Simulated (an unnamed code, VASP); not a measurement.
Two plane-wave programs on KCl

```
CELL_PARAMETERS angstrom
3.63400 0.00000 0.00000
0.00000 3.63400 0.00000
0.00000 0.00000 3.70668
ATOMIC_POSITIONS crystal
K 0.00000 0.00000 0.00000
Cl 0.50000 0.50000 0.50000
```

Change from the starting cell: zz strain of +2 %, PAW files.

Alike in both runs: task electric field gradients; functional PBEsol; k mesh 7 × 7 × 7; occupations fermi-dirac, width 0.02 eV; no spin polarisation.

```csv
,VASP,unnamed code
version,VASP 6.6.1,unnamed code
potentials or method,"VASP PAW PBE potentials, release 64 (K_sv, Cl)","PAW with the unnamed code's default frozen-core files, scalar-relativistic"
plane-wave cutoff (eV),400,420
valence electrons in the cell,16,16
```

The unnamed code gave:

| Property | Result |
| --- | --- |
| gap on the k mesh at the Fermi level (eV) | 5.25 |
| pressure (GPa) | 1.7 |
| traceless stress, the component that is largest in VASP (GPa) | -0.65 |
| size of Vzz on the site where it differs most (V/Å²) | 5.2 |

Which values does VASP return?

gap on the k mesh at the Fermi level (eV): 5.25; pressure (GPa): 1.8; traceless stress, the component that is largest in VASP (GPa): -0.65; size of Vzz on the site where it differs most (V/Å²): 5.1.

VASP's potentials were made for PBE, not for PBEsol. The functional is the same, so the differences come from potentials, cutoffs and numerics.

Cost of the runs:

|  | VASP | unnamed code |
| --- | --- | --- |
| wall time | not given | 2.2 s |
| run on | 1 core | 1 thread |
| processor | Intel Xeon 8259CL | Arm Neoverse V2 |
| launch command | `mpirun -np 1 vasp_std > vasp.out` | `dft run input.yaml --threads 1 --pin off --max-ram 3072MiB --backend cpu --events-out ev --progress --plain --runs-dir out` |

Each time is that of a single run on a shared host, so it is rough. A time includes anything else that the run computed. The unnamed code was a development build. These times show the scale of the cost.
